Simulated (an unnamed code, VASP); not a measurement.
# Au: VASP beside the unnamed code

```
CELL_PARAMETERS angstrom
2.88375 0.00000 0.00000
-1.44187 2.49740 0.00000
0.00000 0.00000 4.70916
ATOMIC_POSITIONS crystal
Au 0.33333 0.66667 0.25000
Au 0.66667 0.33333 0.75000
```

Alike in both runs: task relaxation of cell and atoms; functional r2SCAN; k mesh 13 × 13 × 7; occupations fermi-dirac, width 0.1 eV; no spin polarisation.

```csv
,VASP,unnamed code
version,VASP 6.6.1,unnamed code
potentials or method,"VASP PAW PBE potentials, release 64 (Au)","plane waves (500 eV) with PAW, scalar-relativistic"
plane-wave cutoff (eV),600,500
valence electrons in the cell,22,38
```

|  | VASP | unnamed code | unnamed code less VASP |
| --- | --- | --- | --- |
| relaxed volume (Å³/atom) | 17.59 | 17.56 | -0.036 |
| relaxed length of the cell vector where the two differ most in proportion (Å) | 2.893 | 2.891 | -0.0023 |

VASP's potentials were made for PBE, not for r2SCAN. VASP's potentials hold 22 valence electrons a cell and the unnamed code's 38, so a difference there can come from the potentials and not from the codes.

Neither program's run includes spin-orbit coupling.

Cost of the runs:

|  | VASP | unnamed code |
| --- | --- | --- |
| wall time | not given | 69 s |
| run on | 1 core | 1 thread |
| processor | virtual AMD Turin | Intel Xeon Platinum 8259CL (Skylake/Cascade Lake) |
| launch command | `mpirun -np 1 vasp_std > vasp.out` | `dft run input.yaml --threads 1 --pin off --max-ram 3584MiB --backend cpu --events-out ev --progress --plain --runs-dir out` |

Each time is that of a single run on a host shared with other jobs, which can slow it. The unnamed code's time covers its whole relaxation, of 8 steps. The unnamed code was a development build.
